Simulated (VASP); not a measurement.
Input of a VASP 6.6.1 run:

File INCAR:

```
PREC = Accurate
ENCUT = 590
EDIFF = 1E-6
ISMEAR = 0
SIGMA = 0.1
LREAL = F
LASPH = T
NELM = 120
ALGO = Normal
ISIF = 2
LWAVE = F
LCHARG = F
GGA = PE
NBANDS = 38
GGA_COMPAT = F
KPAR = 8
```

File KPOINTS:

```
regular mesh
0
Gamma
  16 16 16
```

The input POSCAR:

```
Cu3Sn2
1.0
   -1.5667012651      1.5667012651      9.1713698884
    1.5667012651     -1.5667012651      9.1713698884
    1.5667012651      1.5667012651     -9.1713698884
Cu Sn
3 2
Direct
    0.0694809566      0.0694809566      0.0000000000
    0.5000000000      0.5000000000      0.0000000000
    0.9305190434      0.9305190434      0.0000000000
    0.6668188388      0.6668188388      0.0000000000
    0.3331811612      0.3331811612      0.0000000000
```

Potentials or basis: VASP PAW PBE potentials, release 64 (Cu, Sn_d).

Run with:

```sh
$ cat potpaw_PBE.64/Cu/POTCAR potpaw_PBE.64/Sn_d/POTCAR > POTCAR
$ mpirun -np 8 vasp_std > vasp.out
```

What does it give for the pressure?

0.1 GPa.

Estimate the largest force.

0.021 eV/Å.

Predict the band gap on the k mesh.

zero (an odd number of electrons rules out a gap without spin polarisation).

Forces on the atoms (eV/Å):
```
Cu   0.000  0.000  0.007
Cu   0.000  0.000  0.000
Cu   0.000  0.000 -0.007
Sn   0.000  0.000  0.021
Sn   0.000  0.000 -0.021
```

Caveat: spin-orbit coupling is left out, which moves the levels of the heavy elements.

The PBE single point behind this (5 atoms in its input) took 30 min of wall time on 8 MPI ranks of Intel Xeon Platinum 8375C (Ice Lake). The host was shared, so the time is rough.
